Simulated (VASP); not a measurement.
# C (Fd-3m) in VASP: further runs

Aim: see how the results for C move with the level of theory and the settings. Levels: PBE, PBE+D4, LDA. Tasks: electric field gradients.

Program: VASP 6.6.1. These are calculated values, not measurements. Logs are shortened: lines on timing, memory, paths and dates and some standing lists are left out, and cuts for length are marked.

## (1) The cell of the first run

Symmetry: Fd-3m, No. 227, cubic system. The conventional cell has a = 3.607 Å, b = 3.607 Å, c = 3.607 Å, α = 90.00°, β = 90.00°, γ = 90.00°. Within 2.1 Å of C (site symmetry -43m) lie 4 C at 1.56 Å.

## (2) Electric field gradients, PBE (volume scaled by 1.03)

Contents of INCAR:

```
PREC     = Accurate       # precision mode
ENCUT    = 520            # plane-wave cutoff, eV
EDIFF    = 1E-8           # SCF threshold, eV
ISMEAR   = -1             # smearing method
SIGMA    = 0.05           # smearing width, eV
LREAL    = F              # projectors in reciprocal space
LASPH    = T              # aspherical terms in the spheres
NELM     = 120            # most SCF steps
ALGO     = Normal         # electronic algorithm
ISIF     = 2              # what is computed and relaxed
LWAVE    = F              # write WAVECAR
LCHARG   = F              # write CHGCAR
GGA      = PE             # functional
LEFG     = T            
NBANDS   = 11             # bands
GGA_COMPAT= F
```

Contents of KPOINTS:

```
Automatic mesh
0
Gamma
  13 13 13
```

Contents of POSCAR:

```
C
1.0
    0.0000000000      1.8034657455      1.8034657455
    1.8034657455      0.0000000000      1.8034657455
    1.8034657455      1.8034657455      0.0000000000
C
2
Direct
    0.0000000000      0.0000000000      0.0000000000
    0.2500000000      0.2500000000      0.2500000000
```

Potentials or basis: VASP PAW PBE potentials, release 64 (C).

The run is started by

```sh
cat potpaw_PBE.64/C/POTCAR > POTCAR
mpirun -np 1 vasp_std > vasp.out
```

OUTCAR:

```text
PREC = Accurate
   ENCUT = 520
   EDIFF = 1E-8
   ISMEAR = -1
   LREAL = F
   LASPH = T
   NELM = 120
   ISIF = 2
   GGA = PE

 ion  position               nearest neighbor table
   1  0.000  0.000  0.000-   2 1.56   2 1.56   2 1.56   2 1.56
   2  0.250  0.250  0.250-   1 1.56   1 1.56   1 1.56   1 1.56

  LATTYP: Found a face centered cubic cell.
 ALAT       =     3.6069314910

  Lattice vectors:

 A1 = (   0.0000000000,   1.8034657455,   1.8034657455)
 A2 = (   1.8034657455,   0.0000000000,   1.8034657455)
 A3 = (   1.8034657455,   1.8034657455,   0.0000000000)

Analysis of symmetry for initial positions (statically):
=====================================================================
 Subroutine PRICEL returns:
 Original cell was already a primitive cell.

 Routine SETGRP: Setting up the symmetry group for a
 face centered cubic supercell.

 Subroutine GETGRP returns: Found 48 space group operations
 (whereof 24 operations were pure point group operations)
 out of a pool of 48 trial point group operations.

The static configuration has the point symmetry T_d .
 The point group associated with its full space group is O_h .

Analysis of symmetry for dynamics (positions and initial velocities):
=====================================================================
 Subroutine PRICEL returns:
 Original cell was already a primitive cell.

 Routine SETGRP: Setting up the symmetry group for a
 face centered cubic supercell.

 Subroutine GETGRP returns: Found 48 space group operations
 (whereof 24 operations were pure point group operations)
 out of a pool of 48 trial point group operations.

The dynamic configuration has the point symmetry T_d .
 The point group associated with its full space group is O_h .

 Subroutine INISYM returns: Found 48 space group operations
 (whereof 24 operations are pure point group operations),
 and found     1 'primitive' translations

----------------------------------------------------------------------------------------

                                     Primitive cell

  volume of cell :      11.7315

  direct lattice vectors                    reciprocal lattice vectors
     0.000000000  1.803465746  1.803465746    -0.277243968  0.277243968  0.277243968
     1.803465746  0.000000000  1.803465746     0.277243968 -0.277243968  0.277243968
     1.803465746  1.803465746  0.000000000     0.277243968  0.277243968 -0.277243968

  length of vectors
     2.550485717  2.550485717  2.550485717     0.480200639  0.480200639  0.480200639

  position of ions in fractional coordinates (direct lattice)
     0.000000000  0.000000000  0.000000000
     0.250000000  0.250000000  0.250000000

  ion indices of the primitive-cell ions
   primitive index   ion index
                 1           1
                 2           2

----------------------------------------------------------------------------------------

 KPOINTS: Automatic mesh

Automatic generation of k-mesh.
 Grid dimensions read from file:
 generate k-points for:   13   13   13

 Generating k-lattice:

  Cartesian coordinates                     Fractional coordinates (reciprocal lattice)
    -0.021326459  0.021326459  0.021326459     0.076923077  0.000000000  0.000000000
     0.021326459 -0.021326459  0.021326459     0.000000000  0.076923077  0.000000000
     0.021326459  0.021326459 -0.021326459     0.000000000  0.000000000  0.076923077

  Length of vectors
     0.036938511  0.036938511  0.036938511

  Shift w.r.t. Gamma in fractional coordinates (k-lattice)
     0.000000000  0.000000000  0.000000000

 Subroutine IBZKPT returns following result:
 ===========================================

 Found     84 irreducible k-points:

 Following reciprocal coordinates:
            Coordinates               Weight
  0.000000  0.000000  0.000000      1.000000
  0.076923  0.000000  0.000000      8.000000
  0.153846  0.000000  0.000000      8.000000
  0.230769  0.000000  0.000000      8.000000
  0.307692  0.000000  0.000000      8.000000
  0.384615  0.000000  0.000000      8.000000
[... 16 lines left out ...]
  0.384615  0.153846  0.000000     24.000000
  0.461538  0.153846  0.000000     24.000000
 [... further k-points ...]
   k-points           NKPTS =     84   k-points in BZ     NKDIM =     84   number of bands    NBANDS=     11
   number of dos      NEDOS =    301   number of ions     NIONS =      2
   total plane-waves  NPLWV =   8000
   dimension x,y,z NGX =    20 NGY =   20 NGZ =   20
   dimension x,y,z NGXF=    40 NGYF=   40 NGZF=   40
   ions per type =               2
   NGX,Y,Z   is equivalent  to a cutoff of  13.04, 13.04, 13.04 a.u.
   NGXF,Y,Z  is equivalent  to a cutoff of  26.07, 26.07, 26.07 a.u.
 SYSTEM =  unknown system
   PREC   = accura    normal or accurate (medium, high low for compatibility)
   ISTART =      0    job   : 0-new  1-cont  2-samecut
   ICHARG =      2    charge: 1-file 2-atom 10-const
   ISPIN  =      1    spin polarized calculation?
   LNONCOLLINEAR =      F non collinear calculations
   LSORBIT =      F    spin-orbit coupling
   LASPH  =      T    aspherical Exc in radial PAW
   ENCUT  =  520.0 eV  38.22 Ry    6.18 a.u.   4.74  4.74  4.74*2*pi/ulx,y,z
   NELM   =    120;   NELMIN=  2; NELMDL= -5     # of ELM steps
   EDIFF  = 0.1E-07   stopping-criterion for ELM
   LREAL  =      F    real-space projection
   EDIFFG = 0.1E-06   stopping-criterion for IOM
   NSW    =      0    number of steps for IOM
   IBRION =     -1    ionic relax: 0-MD 1-quasi-New 2-CG
   NFREE  =      0    steps in history (QN), initial steepest desc. (CG)
   ISIF   =      2    stress and relaxation
   ISYM   =      2    0-nonsym 1-usesym 2-fastsym
   POTIM  = 0.5000    time-step for ionic-motion
   TEBEG  =    0.0;   TEEND  =   0.0 temperature during run
   PSTRESS=    0.0 pullay stress
   NELECT =       8.0000    total number of electrons
   NUPDOWN=      -1.0000    fix difference up-down
   EMIN   =  10.00;   EMAX   =-10.00  energy-range for DOS
   EFERMI =   0.00;   METHOD = LEGACY
   ISMEAR =    -1;   SIGMA  =   0.05  broadening in eV -4-tet -1-fermi 0-gaus
   EFERMI_NEDOS =   21; number of points for ismear=-14 and -15
   IALGO  =     38    algorithm
   IMIX   =      4    mixing-type and parameters
     AMIX     =   0.40;   BMIX     =  1.00
     AMIX_MAG =   1.60;   BMIX_MAG =  1.00
  volume/ion in A,a.u.               =       5.87        39.58
  Fermi-wavevector in a.u.,A,eV,Ry     =   1.440966  2.723030 28.250888  2.076382
  Thomas-Fermi vector in A             =   2.559651
   LORBIT       =      0    0 simple, 1 ext, 2 COOP (PROOUT), +10 PAW based schemes
   GGA     = PE    functional components
   LHFCALC =     F    Hartree Fock is set to
   AEXX    =    0.0000 exact exchange contribution
   IVDW    =     0    specifies the selected vdW correction
   LEPSILON=     F    determine dielectric tensor
   LRPA    =     F    only Hartree local field effects (RPA)
 non-spin polarized calculation
  energy-cutoff  :      520.00
  volume of cell :       11.73
 maximum number of plane-waves:       331
   NGX =  9   NGY =  9   NGZ =  9

 number of electron       8.0000000 magnetization

 Free energy of the ion-electron system (eV)
  ---------------------------------------------------
  ext. energy  EPLUGINS =         0.00000000
  ---------------------------------------------------
  free energy    TOTEN  =       -18.17434134 eV

  energy without entropy =      -18.17434134  energy(sigma->0) =      -18.17434134

 E-fermi :  10.2551     XC(G=0): -13.0827

 val. band max:        9.2495912595   @ k =   0.0000   0.0000   0.0000
 cond. band min:      13.3194474194   @ k =   0.3846   0.3846   0.0000
 fundamental gap:      4.0698561599
 Fermi energy:        10.2550558789

 k-point     1 :       0.0000    0.0000    0.0000
  band No.  band energies     occupation
      1     -11.7810      2.00000
      2       9.2496      2.00000
      3       9.2496      2.00000
      4       9.2496      2.00000
      5      14.7472      0.00000
      6      14.7472      0.00000
      7      14.7472      0.00000
      8      21.8197      0.00000
      9      28.1200      0.00000
     10      35.4188      0.00000
     11      35.4188      0.00000
[... 309 lines left out ...]
 k-point    24 :       0.4615    0.1538    0.0000
  band No.  band energies     occupation
      1      -6.8994      2.00000
      2      -1.7178      2.00000
      3       4.9251      2.00000
      4       5.4738      2.00000
      5      16.1984      0.00000
      6      19.6043      0.00000
      7      19.7239      0.00000
      8      22.8496      0.00000
      9      29.4533      0.00000
     10      31.9356      0.00000
     11      35.8443      0.00000

 [... further k-points ...]
[... 5 lines left out ...]
  --------------------------------------------------------------------------------------
  -------------------------------------------------------------------------------------
  Total       -0.8460881     -0.8460881     -0.8460881      0.0000000      0.0000000     -0.0000000
  in kB     -115.5506750   -115.5506750   -115.5506750      0.0000000      0.0000000     -0.0000000
  external PRESSURE =    -115.5506750 kB  Pullay stress =       0.0000000 kB

 VOLUME and BASIS-vectors are now :
 -----------------------------------------------------------------------------
  energy-cutoff  :      520.00
  volume of cell :       11.73
      direct lattice vectors                 reciprocal lattice vectors
     0.000000000  1.803465746  1.803465746    -0.277243968  0.277243968  0.277243968
     1.803465746  0.000000000  1.803465746     0.277243968 -0.277243968  0.277243968
     1.803465746  1.803465746  0.000000000     0.277243968  0.277243968 -0.277243968

 POSITION                                       TOTAL-FORCE (eV/Angst)
 -----------------------------------------------------------------------------------
      0.00000      0.00000      0.00000         0.000000     -0.000000     -0.000000
      0.90173      0.90173      0.90173         0.000000      0.000000      0.000000
 -----------------------------------------------------------------------------------
    total drift:                                0.000000      0.000000      0.000000

  FREE ENERGIE OF THE ION-ELECTRON SYSTEM (eV)
  ---------------------------------------------------
  free  energy   TOTEN  =       -18.1743413436 eV

  energy  without entropy=      -18.1743413436  energy(sigma->0) =      -18.17434134

 Electric field gradients (V/A^2)
---------------------------------------------------------------------
 ion       V_xx      V_yy      V_zz      V_xy      V_xz      V_yz
---------------------------------------------------------------------
   1      -0.000    -0.000    -0.000     0.000     0.000     0.000
   2      -0.000    -0.000    -0.000     0.000     0.000     0.000
---------------------------------------------------------------------

 Electric field gradients after diagonalization (V/A^2)
 (convention: |V_zz| > |V_xx| > |V_yy|)
----------------------------------------------------------------------
 ion       V_xx      V_yy      V_zz     asymmetry (V_yy - V_xx)/ V_zz
----------------------------------------------------------------------
   1      -0.000    -0.000     0.000       0.000
   2      -0.000    -0.000     0.000       0.000
----------------------------------------------------------------------

           NMR quadrupolar parameters

 Cq : quadrupolar parameter    Cq=e*Q*V_zz/h
 eta: asymmetry parameters     (V_yy - V_xx)/ V_zz
 Q  : nuclear electric quadrupole moment in mb (millibarn)
----------------------------------------------------------------------
 ion       Cq(MHz)       eta       Q (mb)
----------------------------------------------------------------------
   1       0.000       0.000       1.000
   2       0.000       0.000       1.000
----------------------------------------------------------------------
```

Wall time 9.5 s (1 thread of Intel Xeon 6975P-C, shared host); peak memory 0.12 GiB.

What came out:

```yaml
Free_energy: -18.1743 eV
Pressure: -11.6 GPa
Band_gap_on_the_k_mesh: 4.07 eV, indirect (least direct gap 5.50 eV)
```

Levels at points of the mesh, in eV from the valence-band top:
```tsv
k point	band 2	band 3	band 4	band 5	band 6	band 7
(0.00, 0.00, 0.00)	0.00	0.00	0.00	5.50	5.50	5.50
```

Caveat: without QUAD_EFG the Cq values of the log hold for a quadrupole moment of 1 mb, not for the nuclei. A k mesh can miss the band edges.

(Continued in part 2 of 3.)
